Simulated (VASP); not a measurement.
# In2TeH2 (I4/mmm) in VASP: notebook

Runs on In2TeH2. Level: PBE. Tasks: single point, relaxation of cell and atoms.

Program: VASP 6.6.1. These are calculated values, not measurements. Logs are shortened: lines on timing, memory, paths and dates and some standing lists are left out, and cuts for length are marked.

**1. The cell of the first run**

It takes space group I4/mmm (No. 139, tetragonal). The conventional cell has a = 4.521 Å, b = 4.521 Å, c = 9.789 Å, α = 90.00°, β = 90.00°, γ = 90.00°. Within 3.2 Å of In (site symmetry -4m2) lie 4 H at 2.33 Å and 4 In at 3.20 Å. Te (site symmetry 4/mmm) has 10 H at 3.03 to 3.70 Å and 8 In at 3.33 Å within 4.0 Å. Within 3.1 Å of H (site symmetry 4mm) lie 4 In at 2.33 Å and 1 Te at 3.03 Å.

**2. Single point, PBE**

INCAR

```
  PREC = Accurate
  ENCUT = 500
  EDIFF = 1E-6
  ISMEAR = 0
  SIGMA = 0.1
  LREAL = False
  LASPH = True
  NELM = 120
  ALGO = Normal
  ISIF = 2
  LWAVE = False
  LCHARG = True
  GGA = PE
  LELF = True
  LVHAR = True
  NBANDS = 25
  GGA_COMPAT = False
```

KPOINTS

```
Automatic mesh
0
Gamma
  12 12 12
```

POSCAR

```
In2TeH2
1.0
   -2.2607366727      2.2607366727      4.8943036327
    2.2607366727     -2.2607366727      4.8943036327
    2.2607366727      2.2607366727     -4.8943036327
In Te H
2 1 2
Direct
    0.7500000000      0.2500000000      0.5000000000
    0.2500000000      0.7500000000      0.5000000000
    0.0000000000      0.0000000000      0.0000000000
    0.6909633801      0.6909633801      0.0000000000
    0.3090366199      0.3090366199      0.0000000000
```

Potentials or basis: VASP PAW PBE potentials, release 64 (In_d, Te, H).

On the command line:

```sh
$ cat potpaw_PBE.64/In_d/POTCAR potpaw_PBE.64/Te/POTCAR potpaw_PBE.64/H/POTCAR > POTCAR
$ mpirun -np 1 vasp_std > vasp.out
```

OUTCAR:

```text
PREC = Accurate
   ENCUT = 500
   EDIFF = 1E-6
   ISMEAR = 0
   LREAL = False
   LASPH = True
   NELM = 120
   ISIF = 2
   GGA = PE

 ion  position               nearest neighbor table
   1  0.750  0.250  0.500-   5 2.33   4 2.33   5 2.33   4 2.33   2 3.20   2 3.20   2 3.20   2 3.20
                             3 3.33   3 3.33   3 3.33   3 3.33
   2  0.250  0.750  0.500-   5 2.33   4 2.33   5 2.33   4 2.33   1 3.20   1 3.20   1 3.20   1 3.20
                             3 3.33   3 3.33   3 3.33   3 3.33
   3  0.000  0.000  0.000-   1 3.33   2 3.33   1 3.33   2 3.33   1 3.33   2 3.33   1 3.33   2 3.33

   4  0.691  0.691  0.000-   2 2.33   1 2.33   1 2.33   2 2.33
   5  0.309  0.309  0.000-   2 2.33   1 2.33   1 2.33   2 2.33

  LATTYP: Found a body centered tetragonal cell.
 ALAT       =     4.5214733454
 C/A-ratio  =     2.1649153976

  Lattice vectors:

 A1 = (  -2.2607366727,   2.2607366727,   4.8943036327)
 A2 = (   2.2607366727,  -2.2607366727,   4.8943036327)
 A3 = (   2.2607366727,   2.2607366727,  -4.8943036327)

Analysis of symmetry for initial positions (statically):
=====================================================================
 Subroutine PRICEL returns:
 Original cell was already a primitive cell.

 Routine SETGRP: Setting up the symmetry group for a
 body centered tetragonal supercell.

 Subroutine GETGRP returns: Found 16 space group operations
 (whereof 16 operations were pure point group operations)
 out of a pool of 16 trial point group operations.

The static configuration has the point symmetry D_4h.

Analysis of symmetry for dynamics (positions and initial velocities):
=====================================================================
 Subroutine PRICEL returns:
 Original cell was already a primitive cell.

 Routine SETGRP: Setting up the symmetry group for a
 body centered tetragonal supercell.

 Subroutine GETGRP returns: Found 16 space group operations
 (whereof 16 operations were pure point group operations)
 out of a pool of 16 trial point group operations.

The dynamic configuration has the point symmetry D_4h.

 Subroutine INISYM returns: Found 16 space group operations
 (whereof 16 operations are pure point group operations),
 and found     1 'primitive' translations

----------------------------------------------------------------------------------------

                                     Primitive cell

[... 97 lines left out ...]
   LREAL  =      F    real-space projection
   EDIFFG = 0.1E-04   stopping-criterion for IOM
   NSW    =      0    number of steps for IOM
   IBRION =     -1    ionic relax: 0-MD 1-quasi-New 2-CG
   NFREE  =      0    steps in history (QN), initial steepest desc. (CG)
   ISIF   =      2    stress and relaxation
   ISYM   =      2    0-nonsym 1-usesym 2-fastsym
   POTIM  = 0.5000    time-step for ionic-motion
   TEBEG  =    0.0;   TEEND  =   0.0 temperature during run
   PSTRESS=    0.0 pullay stress
   NELECT =      34.0000    total number of electrons
   NUPDOWN=      -1.0000    fix difference up-down
   EMIN   =  10.00;   EMAX   =-10.00  energy-range for DOS
   EFERMI =   0.00;   METHOD = LEGACY
   ISMEAR =     0;   SIGMA  =   0.10  broadening in eV -4-tet -1-fermi 0-gaus
   EFERMI_NEDOS =   21; number of points for ismear=-14 and -15
   IALGO  =     38    algorithm
   IMIX   =      4    mixing-type and parameters
     AMIX     =   0.40;   BMIX     =  1.00
     AMIX_MAG =   1.60;   BMIX_MAG =  1.00
  volume/ion in A,a.u.               =      20.01       135.04
  Fermi-wavevector in a.u.,A,eV,Ry     =   1.142398  2.158820 17.756606  1.305074
  Thomas-Fermi vector in A             =   2.279096
   LORBIT       =      0    0 simple, 1 ext, 2 COOP (PROOUT), +10 PAW based schemes
   GGA     = PE    functional components
   LHFCALC =     F    Hartree Fock is set to
   AEXX    =    0.0000 exact exchange contribution
   IVDW    =     0    specifies the selected vdW correction
   LEPSILON=     F    determine dielectric tensor
   LRPA    =     F    only Hartree local field effects (RPA)
 non-spin polarized calculation
 Gauss-broadening in eV      SIGMA  =   0.10
  energy-cutoff  :      500.00
  volume of cell :      100.06
 maximum number of plane-waves:      2573
 NGX is ok and might be reduce to    48

 number of electron      34.0000007 magnetization

 Free energy of the ion-electron system (eV)
  ---------------------------------------------------
  ext. energy  EPLUGINS =         0.00000000
  ---------------------------------------------------
  free energy    TOTEN  =       -13.24817070 eV

  energy without entropy =      -13.23689575  energy(sigma->0) =      -13.24253323

 E-fermi :   5.3026     XC(G=0):  -9.3930

 val. band max:        5.3006143752   @ k =  -0.2500   0.3333   0.1667
 cond. band min:       5.3047187092   @ k =  -0.1667   0.5000   0.0833
 fundamental gap:      0.0041043340
 Fermi energy:         5.3025672535

 k-point     1 :       0.0000    0.0000    0.0000
  band No.  band energies     occupation
      1      -9.4101      2.00000
      2      -9.3600      2.00000
      3      -9.2312      2.00000
      4      -9.1238      2.00000
      5      -9.1238      2.00000
      6      -8.9646      2.00000
[... 661 lines left out ...]
     24      12.1381      0.00000
     25      12.6901      0.00000

 [... further k-points ...]

------------------------ aborting loop because EDIFF is reached ----------------------------------------

  FORCE on cell =-STRESS in cart. coord.  units (eV):
  Direction    XX          YY          ZZ          XY          YZ          ZX
  --------------------------------------------------------------------------------------
  -------------------------------------------------------------------------------------
  Total       -0.0265476     -0.0265476     -0.0317760      0.0000000      0.0000000      0.0000000
  in kB       -0.4250941     -0.4250941     -0.5088134      0.0000000      0.0000000      0.0000000
  external PRESSURE =      -0.4530005 kB  Pullay stress =       0.0000000 kB

 VOLUME and BASIS-vectors are now :
 -----------------------------------------------------------------------------
  energy-cutoff  :      500.00
  volume of cell :      100.06
      direct lattice vectors                 reciprocal lattice vectors
    -2.260736673  2.260736673  4.894303633     0.000000000  0.221166846  0.102159579
     2.260736673 -2.260736673  4.894303633     0.221166846  0.000000000  0.102159579
     2.260736673  2.260736673 -4.894303633     0.221166846  0.221166846  0.000000000

 POSITION                                       TOTAL-FORCE (eV/Angst)
 -----------------------------------------------------------------------------------
      0.00000      2.26074      2.44715        -0.000000     -0.000000     -0.000000
      2.26074      0.00000      2.44715        -0.000000     -0.000000     -0.000000
      0.00000      0.00000      0.00000        -0.000000     -0.000000     -0.000000
      0.00000      0.00000      6.76357         0.000000      0.000000     -0.002517
      0.00000      0.00000      3.02504         0.000000      0.000000      0.002517
 -----------------------------------------------------------------------------------
    total drift:                                0.000000      0.000000      0.000000

  FREE ENERGIE OF THE ION-ELECTRON SYSTEM (eV)
  ---------------------------------------------------
  free  energy   TOTEN  =       -13.2481707002 eV

  energy  without entropy=      -13.2368957501  energy(sigma->0) =      -13.24253323
```

OSZICAR:

```text
N       E                     dE             d eps       ncg     rms          rms(c)
DAV:   1     0.264405815456E+03    0.26441E+03   -0.15133E+04  8152   0.149E+03
DAV:   2     0.100212122425E+02   -0.25438E+03   -0.24647E+03  8273   0.366E+02
DAV:   3    -0.129409743526E+02   -0.22962E+02   -0.22434E+02 10617   0.123E+02
DAV:   4    -0.137863480967E+02   -0.84537E+00   -0.84300E+00  9365   0.249E+01
DAV:   5    -0.138316235439E+02   -0.45275E-01   -0.45272E-01 13141   0.522E+00    0.594E+00
DAV:   6    -0.133057981874E+02    0.52583E+00   -0.47294E-01 11334   0.843E+00    0.319E+00
DAV:   7    -0.132456106370E+02    0.60188E-01   -0.42200E-01 11015   0.394E+00    0.102E+00
DAV:   8    -0.132476138652E+02   -0.20032E-02   -0.51403E-02  9669   0.227E+00    0.354E-01
DAV:   9    -0.132478821807E+02   -0.26832E-03   -0.30035E-03 10153   0.554E-01    0.152E-01
DAV:  10    -0.132481034134E+02   -0.22123E-03   -0.65583E-04  9366   0.154E-01    0.913E-02
DAV:  11    -0.132481785689E+02   -0.75155E-04   -0.10405E-04 10287   0.506E-02    0.263E-02
DAV:  12    -0.132481690950E+02    0.94739E-05   -0.25834E-05  9889   0.298E-02    0.129E-02
DAV:  13    -0.132481708713E+02   -0.17763E-05   -0.96096E-06  7425   0.197E-02    0.225E-03
DAV:  14    -0.132481707002E+02    0.17110E-06   -0.56468E-07  6392   0.525E-03
   1 F= -.13248171E+02 E0= -.13242533E+02  d E =-.112750E-01
```

Run time: 14 min. Hardware: 1 thread of AMD EPYC 7R43 (Zen 3), shared host; peak memory 0.54 GiB.

What came out:

- Free energy: -13.2482 eV
- Pressure: 0.0 GPa
- Band gap on the k mesh: zero (bands 17 and 18 overlap by 1.35 eV)

Forces in eV/Å, atoms in the order of the input:
```
In   0.000  0.000  0.000
In   0.000  0.000  0.000
Te   0.000  0.000  0.000
H    0.000  0.000 -0.003
H    0.000  0.000  0.003
```

Caveat: spin-orbit coupling is left out, which moves the levels of the heavy elements.

(Continued in part 2 of 2.)

The gap in the log of VASP goes by the Fermi energy; the results here count the filled bands.